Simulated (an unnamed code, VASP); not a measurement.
## BRu4: VASP beside the unnamed code

```
CELL_PARAMETERS angstrom
4.07600 0.00000 0.00000
-2.03800 3.52992 0.00000
0.00000 0.00000 6.10586
ATOMIC_POSITIONS crystal
B 0.00000 0.00000 0.00000
Ru 0.00000 0.00000 0.68708
Ru 0.00000 0.00000 0.31292
Ru 0.33333 0.66667 0.00000
Ru 0.66667 0.33333 0.00000
```

Alike in both runs: task relaxation of cell and atoms; functional PBE; k mesh 12 × 12 × 6; occupations gaussian, width 0.1 eV; no spin polarisation.

|  | VASP | unnamed code |
| --- | --- | --- |
| version | VASP 6.6.1 | unnamed code |
| potentials or method | VASP PAW PBE potentials, release 64 (B, Ru_pv) | scalar-relativistic, plane waves, PAW |
| plane-wave cutoff (eV) | 600 | 420 |
| valence electrons in the cell | 59 | 67 |

|  | VASP | unnamed code | unnamed code less VASP |
| --- | --- | --- | --- |
| gap on the k mesh at the Fermi level, each at its own relaxed structure (eV) | none | none | - |
| relaxed volume (Å³/atom) | 17.58 | 17.57 | -0.015 |
| relaxed length of the cell vector where the two differ most in proportion (Å) | 6.106 | 6.104 | -0.0022 |

A gap of «none» marks a metal or a gap that the smearing closes. VASP's potentials hold 59 valence electrons a cell and the unnamed code's 67, so a difference there can come from the potentials and not from the codes.

Cost of the runs:

- unnamed code: 35 s of wall time on 1 thread of an Intel Xeon at 2.7 GHz, started by `dft run input.yaml --threads 1 --pin off --max-ram 2560MiB --backend cpu --events-out ev --progress --plain --runs-dir out`.

Each run was timed once on a shared host, so it is rough. The unnamed code's time covers its whole relaxation, of 3 steps. The unnamed code was a development build. These times show the scale of the cost.
